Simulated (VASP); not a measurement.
# SnTe (Fm-3m) in VASP: a series of runs

SnTe is run at these levels: PBE, PBEsol, LDA; tasks: elastic constants.

All numbers are computed with VASP 6.6.1; they aren't measurements. Logs are shortened: lines on timing, memory, paths and dates and some standing lists are left out, and cuts for length are marked.

### Step 1. The cell of the first run

Symmetry: Fm-3m, No. 225, cubic system. Conventional cell: a = 6.302 Å, b = 6.302 Å, c = 6.302 Å, α = 90.00°, β = 90.00°, γ = 90.00°. Within 4.1 Å of Te (site symmetry m-3m) lie 6 Sn at 3.15 Å. Within 4.1 Å of Sn (site symmetry m-3m) lie 6 Te at 3.15 Å.

### Step 2. Elastic constants, PBE

Input file INCAR:

```
  PREC = Accurate
  ENCUT = 600
  EDIFF = 1E-8
  ISMEAR = 0
  SIGMA = 0.01
  LREAL = False
  LASPH = True
  NELM = 100
  ALGO = Normal
  ISIF = 3
  LWAVE = False
  LCHARG = True
  GGA = PE
  IBRION = 6
  NFREE = 2
  POTIM = 0.015
  NSW = 1
```

Input file KPOINTS:

```
Automatic mesh
0
Gamma
  5 5 5
```

Input file POSCAR:

```
SnTe
1.0
    0.0000000000      3.1508500000      3.1508500000
    3.1508500000      0.0000000000      3.1508500000
    3.1508500000      3.1508500000      0.0000000000
Te Sn
1 1
Direct
    0.5000000000      0.5000000000      0.5000000000
    0.0000000000      0.0000000000      0.0000000000
```

Potentials or basis: VASP PAW PBE potentials, release 64 (Te, Sn_d).

Launch:

```console
$ cat potpaw_PBE.64/Te/POTCAR potpaw_PBE.64/Sn_d/POTCAR > POTCAR
$ mpirun -np 1 vasp_std > vasp.out
```

OUTCAR:

```text
PREC = Accurate
   ENCUT = 600
   EDIFF = 1E-8
   ISMEAR = 0
   LREAL = False
   LASPH = True
   NELM = 100
   ISIF = 3
   GGA = PE
   IBRION = 6
   NFREE = 2
   POTIM = 0.015
   NSW = 1

 ion  position               nearest neighbor table
   1  0.500  0.500  0.500-   2 3.15   2 3.15   2 3.15   2 3.15   2 3.15   2 3.15
   2  0.000  0.000  0.000-   1 3.15   1 3.15   1 3.15   1 3.15   1 3.15   1 3.15

  LATTYP: Found a face centered cubic cell.
 ALAT       =     6.3017000000

  Lattice vectors:

 A1 = (   0.0000000000,   3.1508500000,   3.1508500000)
 A2 = (   3.1508500000,   0.0000000000,   3.1508500000)
 A3 = (   3.1508500000,   3.1508500000,   0.0000000000)

Analysis of symmetry for initial positions (statically):
[... 33 lines left out ...]
                                     Primitive cell

  volume of cell :      62.5624

  direct lattice vectors                    reciprocal lattice vectors
     0.000000000  3.150850000  3.150850000    -0.158687338  0.158687338  0.158687338
     3.150850000  0.000000000  3.150850000     0.158687338 -0.158687338  0.158687338
     3.150850000  3.150850000  0.000000000     0.158687338  0.158687338 -0.158687338

  length of vectors
     4.455974803  4.455974803  4.455974803     0.274854533  0.274854533  0.274854533

  position of ions in fractional coordinates (direct lattice)
     0.500000000  0.500000000  0.500000000
     0.000000000  0.000000000  0.000000000

  ion indices of the primitive-cell ions
   primitive index   ion index
                 1           1
                 2           2

----------------------------------------------------------------------------------------

 KPOINTS: Automatic mesh

Automatic generation of k-mesh.
 Grid dimensions read from file:
 generate k-points for:    5    5    5

 Generating k-lattice:

  Cartesian coordinates                     Fractional coordinates (reciprocal lattice)
    -0.031737468  0.031737468  0.031737468     0.200000000  0.000000000  0.000000000
     0.031737468 -0.031737468  0.031737468     0.000000000  0.200000000  0.000000000
     0.031737468  0.031737468 -0.031737468     0.000000000  0.000000000  0.200000000

  Length of vectors
     0.054970907  0.054970907  0.054970907

  Shift w.r.t. Gamma in fractional coordinates (k-lattice)
     0.000000000  0.000000000  0.000000000

 Subroutine IBZKPT returns following result:
 ===========================================

 Found     10 irreducible k-points:

 Following reciprocal coordinates:
            Coordinates               Weight
  0.000000  0.000000  0.000000      1.000000
  0.200000  0.000000  0.000000      8.000000
  0.400000  0.000000  0.000000      8.000000
  0.200000  0.200000  0.000000      6.000000
  0.400000  0.200000  0.000000     24.000000
 -0.400000  0.200000  0.000000     24.000000
 -0.200000  0.200000  0.000000     12.000000
  0.400000  0.400000  0.000000      6.000000
 -0.400000  0.400000  0.000000     12.000000
 -0.400000  0.400000  0.200000     24.000000
   k-points           NKPTS =     10   k-points in BZ     NKDIM =     10   number of bands    NBANDS=     14
   number of dos      NEDOS =    301   number of ions     NIONS =      2
   total plane-waves  NPLWV =  46656
   dimension x,y,z NGX =    36 NGY =   36 NGZ =   36
   dimension x,y,z NGXF=    72 NGYF=   72 NGZF=   72
   ions per type =               1   1
   NGX,Y,Z   is equivalent  to a cutoff of  13.43, 13.43, 13.43 a.u.
   NGXF,Y,Z  is equivalent  to a cutoff of  26.86, 26.86, 26.86 a.u.
 SYSTEM =  unknown system
   PREC   = accura    normal or accurate (medium, high low for compatibility)
   ISTART =      0    job   : 0-new  1-cont  2-samecut
   ICHARG =      2    charge: 1-file 2-atom 10-const
   ISPIN  =      1    spin polarized calculation?
   LNONCOLLINEAR =      F non collinear calculations
   LSORBIT =      F    spin-orbit coupling
   LASPH  =      T    aspherical Exc in radial PAW
   ENCUT  =  600.0 eV  44.10 Ry    6.64 a.u.   8.90  8.90  8.90*2*pi/ulx,y,z
   NELM   =    100;   NELMIN=  2; NELMDL= -5     # of ELM steps
   EDIFF  = 0.1E-07   stopping-criterion for ELM
   LREAL  =      F    real-space projection
   EDIFFG = 0.1E-06   stopping-criterion for IOM
   NSW    =     61    number of steps for IOM
   IBRION =      6    ionic relax: 0-MD 1-quasi-New 2-CG
   NFREE  =      2    steps in history (QN), initial steepest desc. (CG)
   ISIF   =      3    stress and relaxation
   ISYM   =      2    0-nonsym 1-usesym 2-fastsym
   POTIM  = 0.0150    time-step for ionic-motion
   TEBEG  =    0.0;   TEEND  =   0.0 temperature during run
   PSTRESS=    0.0 pullay stress
   NELECT =      20.0000    total number of electrons
   NUPDOWN=      -1.0000    fix difference up-down
   EMIN   =  10.00;   EMAX   =-10.00  energy-range for DOS
   EFERMI =   0.00;   METHOD = LEGACY
   ISMEAR =     0;   SIGMA  =   0.01  broadening in eV -4-tet -1-fermi 0-gaus
   EFERMI_NEDOS =   21; number of points for ismear=-14 and -15
   IALGO  =     38    algorithm
   IMIX   =      4    mixing-type and parameters
     AMIX     =   0.40;   BMIX     =  1.00
     AMIX_MAG =   1.60;   BMIX_MAG =  1.00
  volume/ion in A,a.u.               =      31.28       211.10
  Fermi-wavevector in a.u.,A,eV,Ry     =   1.119387  2.115336 17.048485  1.253028
  Thomas-Fermi vector in A             =   2.256026
   LORBIT       =      0    0 simple, 1 ext, 2 COOP (PROOUT), +10 PAW based schemes
   GGA     = PE    functional components
   LHFCALC =     F    Hartree Fock is set to
   AEXX    =    0.0000 exact exchange contribution
   IVDW    =     0    specifies the selected vdW correction
   LEPSILON=     F    determine dielectric tensor
   LRPA    =     F    only Hartree local field effects (RPA)
 finite differences with symmetry
 non-spin polarized calculation
 Gauss-broadening in eV      SIGMA  =   0.01
  energy-cutoff  :      600.00
  volume of cell :       62.56
 maximum number of plane-waves:      2107
   NGX = 17   NGY = 17   NGZ = 17

--------------------------------------- Ionic step        1  -------------------------------------------

 number of electron      19.9999998 magnetization

 Free energy of the ion-electron system (eV)
  ---------------------------------------------------
  ext. energy  EPLUGINS =         0.00000000
  ---------------------------------------------------
  free energy    TOTEN  =        -7.54756311 eV

  energy without entropy =       -7.54756311  energy(sigma->0) =       -7.54756311

------------------------ aborting loop because EDIFF is reached ----------------------------------------

  FORCE on cell =-STRESS in cart. coord.  units (eV):
  Direction    XX          YY          ZZ          XY          YZ          ZX
  --------------------------------------------------------------------------------------
  -------------------------------------------------------------------------------------
  Total        0.8710533      0.8710533      0.8710533      0.0000000      0.0000000     -0.0000000
  in kB       22.3070483     22.3070483     22.3070483      0.0000000      0.0000000     -0.0000000
  external PRESSURE =      22.3070483 kB  Pullay stress =       0.0000000 kB
[... 89 lines left out ...]
  FREE ENERGIE OF THE ION-ELECTRON SYSTEM (eV)
  ---------------------------------------------------
  free  energy   TOTEN  =        -7.5278764133 eV

  energy  without entropy=       -7.5278764133  energy(sigma->0) =       -7.52787641

[... ionic steps 4 to 14 ...]

--------------------------------------- Ionic step       15  -------------------------------------------

 number of electron      19.9999998 magnetization

------------------------ aborting loop because EDIFF is reached ----------------------------------------
[... 67 lines left out ...]
--------------------------------------- Ionic step       17  -------------------------------------------

 number of electron      19.9999999 magnetization

 Free energy of the ion-electron system (eV)
  ---------------------------------------------------
  ext. energy  EPLUGINS =         0.00000000
  ---------------------------------------------------
  free energy    TOTEN  =        -7.54757969 eV

  energy without entropy =       -7.54757969  energy(sigma->0) =       -7.54757969

 E-fermi :   6.6928     XC(G=0):  -9.5007

 val. band max:        6.6140521273   @ k =   0.0000  -0.2000   0.2000
 cond. band min:       7.5328208604   @ k =   0.4000   0.0000   0.0000
 fundamental gap:      0.9187687331
 Fermi energy:         6.6927702445

 k-point     1 :       0.0000    0.0000    0.0000
  band No.  band energies     occupation
      1     -14.9594      2.00000
      2     -14.9594      2.00000
      3     -14.9530      2.00000
      4     -14.9529      2.00000
      5     -14.9529      2.00000
      6      -5.8541      2.00000
      7       2.2722      2.00000
      8       4.8062      2.00000
      9       4.8070      2.00000
     10       4.8070      2.00000
     11      10.3008      0.00000
     12      10.3008      0.00000
     13      10.3030      0.00000
     14      11.7034      0.00000
[... 316 lines left out ...]
  FREE ENERGIE OF THE ION-ELECTRON SYSTEM (eV)
  ---------------------------------------------------
  free  energy   TOTEN  =        -7.5475796860 eV

  energy  without entropy=       -7.5475796860  energy(sigma->0) =       -7.54757969

 INTERNAL STRAIN TENSORS FROM STRAINED CELLS
 ============================================

 INTERNAL STRAIN TENSOR FOR ION    1 for displacements in x,y,z  (eV/Angst):
          X           Y           Z          XY          YZ          ZX
  --------------------------------------------------------------------------------
  x     0.00000     0.00000    -0.00000     0.00000     0.00000     0.00000
  y    -0.00000     0.00000     0.00000    -0.00000     0.00000     0.00000
  z     0.00000    -0.00000     0.00000     0.00000    -0.00000    -0.00000

 INTERNAL STRAIN TENSORS FROM DISPLACED ATOMS
 ============================================

 INTERNAL STRAIN TENSOR FOR ION    1 for displacements in x,y,z  (eV/Angst):
          X           Y           Z          XY          YZ          ZX
  --------------------------------------------------------------------------------
  x     0.00000     0.00000     0.00000     0.00000     0.00000     0.00000
  y     0.00000     0.00000     0.00000     0.00000     0.00000     0.00000
  z     0.00000     0.00000     0.00000     0.00000     0.00000     0.00000

 INTERNAL STRAIN TENSOR FOR ION    2 for displacements in x,y,z  (eV/Angst):
          X           Y           Z          XY          YZ          ZX
  --------------------------------------------------------------------------------
  x     0.00000     0.00000     0.00000     0.00000     0.00000     0.00000
  y     0.00000     0.00000     0.00000     0.00000     0.00000     0.00000
  z     0.00000     0.00000     0.00000     0.00000     0.00000     0.00000

 Eigenvectors and eigenvalues of the dynamical matrix
 ----------------------------------------------------

   1 f  =    0.001484 THz     0.009325 2PiTHz    0.049507 cm-1     0.006138 meV
             X         Y         Z           dx          dy          dz
      3.150850  3.150850  3.150850    -0.347712   -0.582004    0.237581
      0.000000  0.000000  0.000000    -0.336705   -0.563582    0.230061

   2 f  =    0.001484 THz     0.009325 2PiTHz    0.049507 cm-1     0.006138 meV
             X         Y         Z           dx          dy          dz
      3.150850  3.150850  3.150850    -0.043670    0.293211    0.654368
      0.000000  0.000000  0.000000    -0.042288    0.283930    0.633655

   3 f  =    0.001484 THz     0.009325 2PiTHz    0.049507 cm-1     0.006138 meV
             X         Y         Z           dx          dy          dz
      3.150850  3.150850  3.150850    -0.627110    0.302284   -0.177299
      0.000000  0.000000  0.000000    -0.607260    0.292715   -0.171687

   4 f/i=    0.753171 THz     4.732313 2PiTHz   25.123082 cm-1     3.114864 meV
             X         Y         Z           dx          dy          dz
      3.150850  3.150850  3.150850     0.000000   -0.695646    0.000000
      0.000000  0.000000  0.000000    -0.000000    0.718385   -0.000000

   5 f/i=    0.753171 THz     4.732313 2PiTHz   25.123082 cm-1     3.114864 meV
             X         Y         Z           dx          dy          dz
      3.150850  3.150850  3.150850     0.000000    0.000000   -0.695646
      0.000000  0.000000  0.000000     0.000000    0.000000    0.718385

   6 f/i=    0.753171 THz     4.732313 2PiTHz   25.123082 cm-1     3.114864 meV
             X         Y         Z           dx          dy          dz
      3.150850  3.150850  3.150850     0.695646   -0.000000    0.000000
      0.000000  0.000000  0.000000    -0.718385   -0.000000    0.000000

--------------------------------------------------------------------------------------------------------

 ELASTIC MODULI CONTR FROM IONIC RELAXATION (kBar)
 Direction    XX          YY          ZZ          XY          YZ          ZX
 --------------------------------------------------------------------------------
 XX           0.0000      0.0000      0.0000      0.0000      0.0000      0.0000
 YY           0.0000      0.0000      0.0000      0.0000      0.0000      0.0000
 ZZ           0.0000      0.0000      0.0000      0.0000      0.0000      0.0000
 XY           0.0000      0.0000      0.0000      0.0000      0.0000      0.0000
 YZ           0.0000      0.0000      0.0000      0.0000      0.0000      0.0000
 ZX           0.0000      0.0000      0.0000      0.0000      0.0000      0.0000
 --------------------------------------------------------------------------------

 TOTAL ELASTIC MODULI (kBar)
 Direction    XX          YY          ZZ          XY          YZ          ZX
 --------------------------------------------------------------------------------
 XX        1403.0667      5.0494      5.0494     -0.0000      0.0000      0.0000
 YY           5.0494   1403.0667      5.0494      0.0000     -0.0000      0.0000
 ZZ           5.0494      5.0494   1403.0667      0.0000     -0.0000     -0.0000
 XY          -0.0000      0.0000      0.0000    160.9452     -0.0000      0.0000
 YZ           0.0000     -0.0000     -0.0000     -0.0000    160.9452      0.0000
 ZX           0.0000      0.0000     -0.0000      0.0000      0.0000    160.9452
 --------------------------------------------------------------------------------
```

It took 2.3 min on 1 thread of Intel Xeon 6975P-C (Granite Rapids), shared host; peak memory 0.25 GiB.

Results:

- Elastic constants C11, C12, C44: 143, 3, 16 GPa
- Voigt bulk modulus: 49 GPa
- Highest phonon frequency at Γ, LO-TO splitting left out: 0 cm⁻¹
- Most unstable mode: 25i cm⁻¹

Phonon frequencies in cm⁻¹ (negative: imaginary):
```
              q point        frequencies
(0.000, 0.000, 0.000)  -25 -25 -25 0 0 0
```

Elastic tensor in Voigt notation (GPa, in the Cartesian axes of the cell as first typed):
```
143   3   3   0   0   0
  3 143   3   0   0   0
  3   3 143   0   0   0
  0   0   0  16   0   0
  0   0   0   0  16   0
  0   0   0   0   0  16
```

Clamped-ion elastic tensor (GPa):
```
143   3   3   0   0   0
  3 143   3   0   0   0
  3   3 143   0   0   0
  0   0   0  16   0   0
  0   0   0   0  16   0
  0   0   0   0   0  16
```

On the elastic constants: the cell is under a pressure of 2.2 GPa, the mean of the first three numbers on OUTCAR's first "in kB" line. By convention, VASP's IBRION = 6 tables give the curvature of the energy in logarithmic strain, while the moduli and stability follow from the slopes of stress against strain. In a stressed cell the two differ by the pressure in the nine constants of the upper-left block (C11, C12, …, C33). So 2.2 GPa was added to those nine, and the others, such as C44, are unchanged. That makes C11 143 GPa in place of 140, and the Voigt bulk modulus 49 GPa in place of 47. The table in the OUTCAR excerpt is as VASP printed it.

Caveat: the cell is under stress, which shifts elastic constants; some modes are imaginary; this odd mesh misses L, where the gap lies, so gap, dielectric constants and Born charges aren't listed; spin-orbit coupling is left out, which moves the levels of the heavy elements.

### Step 3. Elastic constants, PBEsol

Input file INCAR:

```
SYSTEM = SnTe
ALGO     = Normal         ! electronic algorithm
EDIFF    = 1E-8           ! SCF threshold, eV
ENCUT    = 600            ! plane-wave cutoff, eV
GGA      = PS             ! functional
IBRION   = 6              ! ionic algorithm
ISIF     = 3              ! what is computed and relaxed
ISMEAR   = 0              ! smearing method
LASPH    = .TRUE.         ! aspherical terms in the spheres
LCHARG   = .FALSE.        ! write CHGCAR
LREAL    = .FALSE.        ! projectors in reciprocal space
LWAVE    = .FALSE.        ! write WAVECAR
NBANDS   = 17             ! bands
NELM     = 80             ! most SCF steps
NFREE    = 2            
NSW      = 1              ! ionic steps
POTIM    = 0.015          ! step
PREC     = Accurate       ! precision mode
SIGMA    = 0.01           ! smearing width, eV
```

Input file KPOINTS:

```
k-points
0
G
  5 5 5
  0 0 0
```

POSCAR is that of step 2.

Potentials or basis: VASP PAW PBE potentials, release 64 (Te, Sn_d).

Launch:

```console
$ cat potpaw_PBE.64/Te/POTCAR potpaw_PBE.64/Sn_d/POTCAR > POTCAR
$ mpirun -np 1 vasp_std > vasp.out
```

It took 3.2 min on 1 thread of Intel Xeon 6975P-C (Granite Rapids), shared host; peak memory 0.25 GiB.

The run converged. Its results:

| Quantity | Value |
| --- | --- |
| Elastic constants C11, C12, C44 | 134, 0, 17 GPa |
| Voigt bulk modulus | 45 GPa |
| Highest phonon frequency at Γ, LO-TO splitting left out | 0 cm⁻¹ |
| Most unstable mode | 35i cm⁻¹ |

Phonon frequencies in cm⁻¹ (negative: imaginary):
| q point | frequencies |
| --- | --- |
| (0.000, 0.000, 0.000) | -35 -35 -35 0 0 0 |

Elastic tensor in Voigt notation (GPa, in the Cartesian axes of the cell as first typed):
```
134   0   0   0   0   0
  0 134   0   0   0   0
  0   0 134   0   0   0
  0   0   0  17   0   0
  0   0   0   0  17   0
  0   0   0   0   0  17
```

Clamped-ion elastic tensor (GPa):
```
134   0   0   0   0   0
  0 134   0   0   0   0
  0   0 134   0   0   0
  0   0   0  17   0   0
  0   0   0   0  17   0
  0   0   0   0   0  17
```

On the elastic constants: here the cell is under a tension of 0.36 GPa (a pressure of −0.36 GPa), so 0.36 GPa was taken from the nine constants of the upper-left block (C11, C12, …, C33).

Caveat: some modes are imaginary; this odd mesh misses L, where the gap lies, so gap, dielectric constants and Born charges aren't listed; the PAW data sets were made with another functional, which shifts forces and pressure a little; spin-orbit coupling is left out, which moves the levels of the heavy elements.

(Continued in part 2 of 2.)
